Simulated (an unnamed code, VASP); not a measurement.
# One calculation of CO2, two programs

```xyz
12
Lattice="5.9995 0.0000 0.0000 0.0000 5.9995 0.0000 0.0000 0.0000 6.7687" Properties=species:S:1:pos:R:3 pbc="T T T"
C     0.0000    0.0000    0.0000
C     2.9998    0.0000    3.3843
C     2.9998    2.9998    0.0000
C     0.0000    2.9998    3.3843
O     0.6689    0.6689    0.7546
O     2.3309    5.3307    4.1389
O     3.6686    2.3309    6.0141
O     5.3307    3.6686    2.6297
O     5.3307    5.3307    6.0141
O     3.6686    0.6689    2.6297
O     2.3309    3.6686    0.7546
O     0.6689    2.3309    4.1389
```

Alike in both runs: task single point; functional PBE; k mesh 4 × 4 × 4; occupations gaussian, width 0.05 eV; no spin polarisation.

|  | VASP | unnamed code |
| --- | --- | --- |
| version | VASP 6.6.1 | unnamed code |
| potentials or method | VASP PAW PBE potentials, release 64 (C, O) | scalar-relativistic, plane waves, PAW |
| plane-wave cutoff (eV) | 520 | 520 |
| valence electrons in the cell | 64 | 64 |

The unnamed code gave:

```
gap on the k mesh at the Fermi level (eV)                     : 6.25
least direct gap on the mesh (eV)                             : 6.25
pressure (GPa)                                                : -7.6
traceless stress, the component that is largest in VASP (GPa) : -1.44
rms of the force components (eV/Å)                            : 1.681
```

Q: Which values does VASP return?

A: gap on the k mesh at the Fermi level (eV): 6.23; least direct gap on the mesh (eV): 6.23; pressure (GPa): -6.8; traceless stress, the component that is largest in VASP (GPa): -1.28; rms of the force components (eV/Å): 1.454.

Atom by atom the forces differ by 0.227 eV/Å (rms over components).

Noted on VASP's run: the standard files for N, O and F lose accuracy on very short bonds.

How long it took:

|  | VASP | unnamed code |
| --- | --- | --- |
| wall time | not given | 4.6 s |
| run on | 1 core | 2 threads |
| processor | Intel Xeon Platinum 8375C (Ice Lake) | Intel Xeon 6975P-C (Granite Rapids) |
| launch command | `mpirun -np 1 vasp_std > vasp.out` | `dft run input.yaml --threads 2 --pin off --max-ram 4096MiB --backend cpu --events-out ev --progress --plain --runs-dir out` |

Each run was timed once on a shared host, so it is rough. A run may also have computed things that aren't shown. The unnamed code was a development build.
